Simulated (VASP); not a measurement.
# HgTe in VASP: notebook

HgTe is run at these levels: PBEsol; tasks: single point.

Program: VASP 6.6.1. These are calculated values, not measurements. Logs are shortened: lines on timing, memory, paths and dates and some standing lists are left out, and cuts for length are marked.

### Step 1. The cell of the first run

It takes space group Cm (No. 8, monoclinic). Conventional cell: a = 6.843 Å, b = 6.091 Å, c = 3.119 Å, α = 90.00°, β = 117.11°, γ = 90.00°. Hg (site symmetry m) has 8 Te at 3.10 to 3.88 Å and 2 Hg at 3.12 Å within 4.1 Å. Within 4.1 Å of Te (site symmetry m) lie 8 Hg at 3.10 to 3.88 Å and 2 Te at 3.12 Å.

### Step 2. Single point, PBEsol (one atom moved)

Input file INCAR:

```
SYSTEM = HgTe
ALGO = Normal
EDIFF = 1E-7
ENCUT = 520
GGA = PS
ISIF = 2
ISMEAR = 0
LASPH = .True.
LCHARG = .False.
LREAL = .False.
LWAVE = .False.
NBANDS = 16
NELM = 100
PREC = Accurate
SIGMA = 0.1
```

Input file KPOINTS:

```
k-points
0
Gamma
  14 14 14
  0 0 0
```

Input file POSCAR:

```
HgTe
1.0
   -3.0456030000      3.0456030000      1.5594100000
    3.0456030000     -3.0456030000      1.5594100000
    3.0456030000      3.0456030000     -1.5594100000
Hg Te
1 1
Direct
    0.2500000000      0.7573876996      0.5073876996
    0.0000000000      0.0000000000      0.0000000000
```

Potentials or basis: VASP PAW PBE potentials, release 64 (Hg, Te).

On the command line:

```sh
$ cat potpaw_PBE.64/Hg/POTCAR potpaw_PBE.64/Te/POTCAR > POTCAR
$ mpirun -np 1 vasp_std > vasp.out
```

OUTCAR:

```text
SYSTEM = HgTe
   EDIFF = 1E-7
   ENCUT = 520
   GGA = PS
   ISIF = 2
   ISMEAR = 0
   LASPH = .True.
   LREAL = .False.
   NELM = 100
   PREC = Accurate

 ion  position               nearest neighbor table
   1  0.250  0.757  0.507-   2 3.10   2 3.14   2 3.14   2 3.19
   2  0.000  0.000  0.000-   1 3.10   1 3.14   1 3.14   1 3.19

  LATTYP: Found a body centered tetragonal cell.
 ALAT       =     6.0912060000
 C/A-ratio  =     0.5120201156

  Lattice vectors:

 A1 = (  -3.0456030000,   3.0456030000,   1.5594100000)
 A2 = (   3.0456030000,  -3.0456030000,   1.5594100000)
 A3 = (   3.0456030000,   3.0456030000,  -1.5594100000)

Analysis of symmetry for initial positions (statically):
=====================================================================
 Subroutine PRICEL returns:
 Original cell was already a primitive cell.

 Routine SETGRP: Setting up the symmetry group for a
 body centered tetragonal supercell.

 Subroutine GETGRP returns: Found  2 space group operations
 (whereof  2 operations were pure point group operations)
 out of a pool of 16 trial point group operations.

The static configuration has the point symmetry C_1h.

Analysis of symmetry for dynamics (positions and initial velocities):
=====================================================================
 Subroutine PRICEL returns:
 Original cell was already a primitive cell.

 Routine SETGRP: Setting up the symmetry group for a
 body centered tetragonal supercell.

 Subroutine GETGRP returns: Found  2 space group operations
 (whereof  2 operations were pure point group operations)
 out of a pool of 16 trial point group operations.

The dynamic configuration has the point symmetry C_1h.

 Subroutine INISYM returns: Found  2 space group operations
 (whereof  2 operations are pure point group operations),
 and found     1 'primitive' translations

----------------------------------------------------------------------------------------

                                     Primitive cell

  volume of cell :      57.8585

  direct lattice vectors                    reciprocal lattice vectors
    -3.045603000  3.045603000  1.559410000     0.000000000  0.164171102  0.320634086
     3.045603000 -3.045603000  1.559410000     0.164171102  0.000000000  0.320634086
     3.045603000  3.045603000 -1.559410000     0.164171102  0.164171102  0.000000000

  length of vectors
     4.580737366  4.580737366  4.580737366     0.360219888  0.360219888  0.232172999

  position of ions in fractional coordinates (direct lattice)
     0.250000000  0.757387700  0.507387700
     0.000000000  0.000000000  0.000000000

  ion indices of the primitive-cell ions
   primitive index   ion index
                 1           1
                 2           2

----------------------------------------------------------------------------------------

 KPOINTS: k-points

Automatic generation of k-mesh.
 Grid dimensions read from file:
 generate k-points for:   14   14   14

 Generating k-lattice:

  Cartesian coordinates                     Fractional coordinates (reciprocal lattice)
     0.000000000  0.011726507  0.022902435     0.071428571  0.000000000  0.000000000
     0.011726507  0.000000000  0.022902435     0.000000000  0.071428571  0.000000000
     0.011726507  0.011726507  0.000000000     0.000000000  0.000000000  0.071428571

  Length of vectors
     0.025729992  0.025729992  0.016583786

  Shift w.r.t. Gamma in fractional coordinates (k-lattice)
     0.000000000  0.000000000  0.000000000

 Subroutine IBZKPT returns following result:
 ===========================================

 Found    744 irreducible k-points:

 Following reciprocal coordinates:
            Coordinates               Weight
  0.000000  0.000000  0.000000      1.000000
  0.071429  0.000000 -0.000000      4.000000
  0.071429  0.000000 -0.071429      2.000000
  0.000000  0.071429 -0.000000      2.000000
  0.142857 -0.000000  0.000000      4.000000
  0.142857 -0.000000 -0.142857      2.000000
[... 16 lines left out ...]
  0.071429  0.071429 -0.000000      4.000000
  0.142857  0.000000 -0.071429      4.000000
 [... further k-points ...]
   k-points           NKPTS =    744   k-points in BZ     NKDIM =    744   number of bands    NBANDS=     16
   number of dos      NEDOS =    301   number of ions     NIONS =      2
   total plane-waves  NPLWV =  46656
   dimension x,y,z NGX =    36 NGY =   36 NGZ =   36
   dimension x,y,z NGXF=    72 NGYF=   72 NGZF=   72
   ions per type =               1   1
   NGX,Y,Z   is equivalent  to a cutoff of  13.07, 13.07, 13.07 a.u.
   NGXF,Y,Z  is equivalent  to a cutoff of  26.13, 26.13, 26.13 a.u.
 SYSTEM =  HgTe
   PREC   = accura    normal or accurate (medium, high low for compatibility)
   ISTART =      0    job   : 0-new  1-cont  2-samecut
   ICHARG =      2    charge: 1-file 2-atom 10-const
   ISPIN  =      1    spin polarized calculation?
   LNONCOLLINEAR =      F non collinear calculations
   LSORBIT =      F    spin-orbit coupling
   LASPH  =      T    aspherical Exc in radial PAW
   ENCUT  =  520.0 eV  38.22 Ry    6.18 a.u.   8.52  8.52  8.52*2*pi/ulx,y,z
   NELM   =    100;   NELMIN=  2; NELMDL= -5     # of ELM steps
   EDIFF  = 0.1E-06   stopping-criterion for ELM
   LREAL  =      F    real-space projection
   EDIFFG = 0.1E-05   stopping-criterion for IOM
   NSW    =      0    number of steps for IOM
   IBRION =     -1    ionic relax: 0-MD 1-quasi-New 2-CG
   NFREE  =      0    steps in history (QN), initial steepest desc. (CG)
   ISIF   =      2    stress and relaxation
   ISYM   =      2    0-nonsym 1-usesym 2-fastsym
   POTIM  = 0.5000    time-step for ionic-motion
   TEBEG  =    0.0;   TEEND  =   0.0 temperature during run
   PSTRESS=    0.0 pullay stress
   NELECT =      18.0000    total number of electrons
   NUPDOWN=      -1.0000    fix difference up-down
   EMIN   =  10.00;   EMAX   =-10.00  energy-range for DOS
   EFERMI =   0.00;   METHOD = LEGACY
   ISMEAR =     0;   SIGMA  =   0.10  broadening in eV -4-tet -1-fermi 0-gaus
   EFERMI_NEDOS =   21; number of points for ismear=-14 and -15
   IALGO  =     38    algorithm
   IMIX   =      4    mixing-type and parameters
     AMIX     =   0.40;   BMIX     =  1.00
     AMIX_MAG =   1.60;   BMIX_MAG =  1.00
  volume/ion in A,a.u.               =      28.93       195.22
  Fermi-wavevector in a.u.,A,eV,Ry     =   1.109286  2.096246 16.742166  1.230515
  Thomas-Fermi vector in A             =   2.245823
   LORBIT       =      0    0 simple, 1 ext, 2 COOP (PROOUT), +10 PAW based schemes
   GGA     = PS    functional components
   LHFCALC =     F    Hartree Fock is set to
   AEXX    =    0.0000 exact exchange contribution
   IVDW    =     0    specifies the selected vdW correction
   LEPSILON=     F    determine dielectric tensor
   LRPA    =     F    only Hartree local field effects (RPA)
 non-spin polarized calculation
 Gauss-broadening in eV      SIGMA  =   0.10
  energy-cutoff  :      520.00
  volume of cell :       57.86
 maximum number of plane-waves:      1579
 NGX is ok and might be reduce to    36
   NGX = 17   NGY = 17   NGZ = 17

 number of electron      17.9999999 magnetization

 Free energy of the ion-electron system (eV)
  ---------------------------------------------------
  ext. energy  EPLUGINS =         0.00000000
  ---------------------------------------------------
  free energy    TOTEN  =        -4.08455631 eV

  energy without entropy =       -4.08177076  energy(sigma->0) =       -4.08316354

 E-fermi :   4.2516     XC(G=0):  -9.9921

 val. band max:        4.2488698166   @ k =  -0.1429   0.4286   0.5000
 cond. band min:       4.2554920646   @ k =  -0.2143   0.5000   0.1429
 fundamental gap:      0.0066222480
 Fermi energy:         4.2515916573

 k-point     1 :       0.0000    0.0000    0.0000
  band No.  band energies     occupation
      1      -8.1988      2.00000
      2      -3.1273      2.00000
      3      -2.4207      2.00000
      4      -2.3424      2.00000
      5      -1.9077      2.00000
      6      -1.9066      2.00000
[... 8 lines left out ...]
     15      14.3491      0.00000
     16      15.2987      0.00000

 k-point     2 :       0.0714    0.0000   -0.0000
  band No.  band energies     occupation
      1      -8.1174      2.00000
      2      -3.0499      2.00000
      3      -2.4101      2.00000
      4      -2.3483      2.00000
      5      -1.9518      2.00000
      6      -1.9492      2.00000
[... 8 lines left out ...]
     15      14.4124      0.00000
     16      15.1007      0.00000

 k-point     3 :       0.0714    0.0000   -0.0714
  band No.  band energies     occupation
      1      -8.1174      2.00000
      2      -3.0499      2.00000
      3      -2.4095      2.00000
      4      -2.3488      2.00000
      5      -1.9506      2.00000
      6      -1.9504      2.00000
[... 8 lines left out ...]
     15      14.4209      0.00000
     16      15.0831      0.00000

 k-point     4 :       0.0000    0.0714   -0.0000
  band No.  band energies     occupation
      1      -8.1175      2.00000
      2      -3.0500      2.00000
      3      -2.4101      2.00000
      4      -2.3488      2.00000
      5      -1.9505      2.00000
      6      -1.9503      2.00000
[... 8 lines left out ...]
     15      14.4051      0.00000
     16      15.1180      0.00000
[... 324 lines left out ...]
 k-point    22 :       0.0000    0.5000    0.0000
  band No.  band energies     occupation
      1      -5.7465      2.00000
      2      -2.7078      2.00000
      3      -2.5711      2.00000
      4      -2.3367      2.00000
      5      -2.1333      2.00000
      6      -1.8768      2.00000
[... 8 lines left out ...]
     15      14.0539      0.00000
     16      14.4980      0.00000

 k-point    23 :       0.0714    0.0714   -0.0000
  band No.  band energies     occupation
      1      -7.8979      2.00000
      2      -2.8293      2.00000
      3      -2.3836      2.00000
      4      -2.3484      2.00000
      5      -2.0708      2.00000
      6      -2.0628      2.00000
[... 8 lines left out ...]
     15      13.8609      0.00000
     16      13.9688      0.00000

 k-point    24 :       0.1429    0.0000   -0.0714
  band No.  band energies     occupation
      1      -7.8976      2.00000
      2      -2.8293      2.00000
      3      -2.3816      2.00000
      4      -2.3493      2.00000
      5      -2.0687      2.00000
      6      -2.0654      2.00000
[... 8 lines left out ...]
     15      13.8776      0.00000
     16      13.9663      0.00000

 [... further k-points ...]
[... 5 lines left out ...]
  --------------------------------------------------------------------------------------
  -------------------------------------------------------------------------------------
  Total       -1.4731743     -1.4980067     -0.6761707      0.0000000      0.0000000     -0.0039549
  in kB      -40.7941446    -41.4817853    -18.7240602      0.0000000      0.0000000     -0.1095172
  external PRESSURE =     -33.6666634 kB  Pullay stress =       0.0000000 kB

 VOLUME and BASIS-vectors are now :
 -----------------------------------------------------------------------------
  energy-cutoff  :      520.00
  volume of cell :       57.86
      direct lattice vectors                 reciprocal lattice vectors
    -3.045603000  3.045603000  1.559410000     0.000000000  0.164171102  0.320634086
     3.045603000 -3.045603000  1.559410000     0.164171102  0.000000000  0.320634086
     3.045603000  3.045603000 -1.559410000     0.164171102  0.164171102  0.000000000

 POSITION                                       TOTAL-FORCE (eV/Angst)
 -----------------------------------------------------------------------------------
      3.09060     -0.00000      0.77970        -0.054755     -0.000000      0.001907
      0.00000      0.00000      0.00000         0.054755      0.000000     -0.001907
 -----------------------------------------------------------------------------------
    total drift:                                0.000026      0.000000     -0.000000

  FREE ENERGIE OF THE ION-ELECTRON SYSTEM (eV)
  ---------------------------------------------------
  free  energy   TOTEN  =        -4.0845563106 eV

  energy  without entropy=       -4.0817707644  energy(sigma->0) =       -4.08316354
```

Wall time 8.2 min (1 thread of Intel Xeon Platinum 8259CL at 2.50GHz (Skylake/Cascade Lake), shared host); peak memory 0.78 GiB.

Results:

- Free energy: -4.0846 eV
- Pressure: -3.4 GPa
- Largest force: 0.055 eV/Å
- Band gap on the k mesh: zero (band 9 reaches 5.74 eV, above the bottom of band 10 at 2.20 eV)

Forces on the atoms (eV/Å):
```
Hg  -0.055  0.000  0.002
Te   0.055  0.000 -0.002
```

Caveat: the cell differs from its parent crystal (one atom moved); the PAW data sets were made with another functional, which shifts forces and pressure a little; spin-orbit coupling is left out, which moves the levels of the heavy elements.

(Part 1 of 2 ends here.)
